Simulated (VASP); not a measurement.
Wanted: the native input for a VASP 6.6.1 run.

| Item | Value |
| --- | --- |
| Task | single point |
| Functional | PBEsol |
| Potentials or basis | VASP PAW PBE potentials, release 64 (Sb, P) |
| Cutoff | 500 eV |
| k mesh | 11 × 11 × 11 |
| Occupations | fermi-dirac, width 0.08 eV |
| Spin | no spin polarisation |
| Dipole correction | no |
| Further INCAR settings | ALGO = Normal; EDIFF = 1e-06; NBANDS = 12 |

The structure of SbP (zincblende type) lies in POSCAR:

```
SbP
1.0
    0.0000000000      2.2855588345      2.2855588345
    2.2855588345      0.0000000000      2.2855588345
    2.2855588345      2.2855588345      0.0000000000
Sb P
1 1
Direct
    0.0000000000      0.0000000000      0.0000000000
    0.2500000000      0.2500000000      0.2500000000
```

One way to write it, as run:

INCAR

```
PREC = Accurate
ENCUT = 500
EDIFF = 1E-6
ISMEAR = -1
SIGMA = 0.08
LREAL = F
LASPH = T
NELM = 120
ALGO = Normal
ISIF = 2
LWAVE = F
LCHARG = F
GGA = PS
NBANDS = 12
GGA_COMPAT = F
```

KPOINTS

```
regular mesh
0
Gamma
  11 11 11
```

Potentials or basis: VASP PAW PBE potentials, release 64 (Sb, P).

Run with:

```bash
$ cat potpaw_PBE.64/Sb/POTCAR potpaw_PBE.64/P/POTCAR > POTCAR
$ mpirun -np 1 vasp_std > vasp.out
```

Results of the run:

```
Pressure               : 293.6 GPa
Band gap on the k mesh : zero (bands 5 and 6 overlap by 3.35 eV)
```

Caveat: the cell stands under pressure; the PAW data sets were made with another functional, which shifts forces and pressure a little; spin-orbit coupling is left out, which moves the levels of the heavy elements.

Wall time 11 s on 1 thread of Intel Xeon 8481C, with other jobs on the host, peak memory 0.15 GiB.
